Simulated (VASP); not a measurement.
Write the native input for VASP 6.6.1 that does the following.

```
Task                   : electric field gradients
Functional             : PBE
Potentials or basis    : VASP PAW PBE potentials, release 64 (In_d)
Cutoff                 : 520 eV
k mesh                 : 15 × 15 × 15
Occupations            : fermi-dirac, width 0.05 eV
Spin                   : no spin polarisation
Dipole correction      : no
Further INCAR settings : ALGO = Normal; EDIFF = 1e-08; NBANDS = 12; ISYM = 0
```

The structure of In lies in POSCAR:

```
In
1.0
   -1.9357714232      1.9071639637      1.9071639637
    1.9071639637     -1.9357714232      1.9071639637
    1.9071639637      1.9071639637     -1.9357714232
In
1
Direct
    0.0000000000      0.0000000000      0.0000000000
```

These files were run (other wordings do the same):

INCAR

```
SYSTEM = In
  ALGO = Normal
  EDIFF = 1E-8
  ENCUT = 520
  GGA = PE
  ISIF = 2
  ISMEAR = -1
  ISYM = 0
  LASPH = .TRUE.
  LCHARG = .FALSE.
  LEFG = .TRUE.
  LREAL = .FALSE.
  LWAVE = .FALSE.
  NBANDS = 12
  NELM = 80
  PREC = Accurate
  SIGMA = 0.05
```

KPOINTS

```
k-points
0
G
  15 15 15
  0 0 0
```

Potentials or basis: VASP PAW PBE potentials, release 64 (In_d).

The run is started by

```console
$ cat potpaw_PBE.64/In_d/POTCAR > POTCAR
$ mpirun -np 1 vasp_std > vasp.out
```

It gave:

```json
{
 "Pressure": "0.0 GPa",
 "Band gap on the k mesh": "zero (an odd number of electrons rules out a gap without spin polarisation)",
 "Largest electric field gradient by atom": "In -7.5 V/Å²"
}
```

Caveat: without QUAD_EFG the Cq values of the log hold for a quadrupole moment of 1 mb, not for the nuclei; spin-orbit coupling is left out, which moves the levels of the heavy elements.

Wall time 15 min on 1 thread of Intel Xeon 8259CL (shared host), peak memory 0.61 GiB.
